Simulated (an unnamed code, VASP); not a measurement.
# One calculation of LaHfO, two programs

File INCAR:

```
  PREC = Accurate
  ENCUT = 600
  EDIFF = 1E-7
  ISMEAR = 0
  SIGMA = 0.2
  LREAL = F
  LASPH = T
  NELM = 100
  ALGO = Normal
  ISIF = 3
  LWAVE = F
  LCHARG = F
  GGA = PE
  IBRION = 2
  NSW = 36
  EDIFFG = -0.08
```

KPOINTS

```
Automatic mesh
0
Gamma
  5 5 5
```

POSCAR

```
LaHfO
1.0
    4.3137013600      0.0000000000      0.0000000000
   -2.1568506800      3.7357749600      0.0000000000
    0.0000000000      0.0000000000      4.3494214300
La Hf O
1 1 1
Direct
    0.6666666700      0.3333333300      0.7040687500
    0.3333333300      0.6666666700      0.9512853900
    0.6666666700      0.3333333300      0.2634817400
```

Input for the unnamed code:

```yaml
crystal:
  lattice:
    - [4.31370136, 0.0, 0.0]
    - [-2.15685068, 3.73577496, 0.0]
    - [0.0, 0.0, 4.34942143]
  atoms:
    - { symbol: La, position: [0.66666667, 0.33333333, 0.70406875] }
    - { symbol: Hf, position: [0.33333333, 0.66666667, 0.95128539] }
    - { symbol: O, position: [0.66666667, 0.33333333, 0.26348174] }
basis:
  ecutwfc: 420
kpoints:
  mp_grid: { grid: [5, 5, 5] }
hamiltonian:
  xc: pbe
scf:
  occupations: { method: gaussian, width: 0.2 }
  lower_state_search: "off"
output:
  forces: true
  stress: true
  eigenvalues: true
relax:
  adjacent_minimum: "off"
  f_tol: 0.08
  max_steps: 16
  cell: { stress_tol: 0.8 }
```

Alike in both runs: task relaxation of cell and atoms; functional PBE; k mesh 5 × 5 × 5; occupations gaussian, width 0.2 eV; no spin polarisation.

```csv
,VASP,unnamed code
version,VASP 6.6.1,unnamed code
potentials or method,"VASP PAW PBE potentials, release 64 (La, Hf_pv, O), cutoff 600 eV","scalar-relativistic, plane waves, PAW"
valence electrons in the cell,27,43
```

```tsv
	VASP	unnamed code	unnamed code less VASP
gap on the k mesh at the Fermi level, each at its own relaxed structure (eV)	none	none	-
relaxed volume (Å³/atom)	21.50	21.89	+0.382
relaxed cell length with the largest relative difference (Å)	5.684	5.765	+0.0817
```

A gap of «none» marks a metal or a gap that the smearing closes. VASP's potentials hold 27 valence electrons a cell and the unnamed code's 43, so a difference there can come from the potentials and not from the codes.

Spin-orbit coupling is off throughout.

How long it took:

- unnamed code: 38 s of wall time on 1 thread of an Intel Xeon 6975P-C (Granite Rapids), started by `dft run input.yaml --threads 1 --pin off --max-ram 2560MiB --backend cpu --events-out ev --progress --plain --runs-dir out`.

Each run was timed once on a shared host, so it is rough. The unnamed code's time covers its whole relaxation, of 14 steps. The unnamed code was a development build.
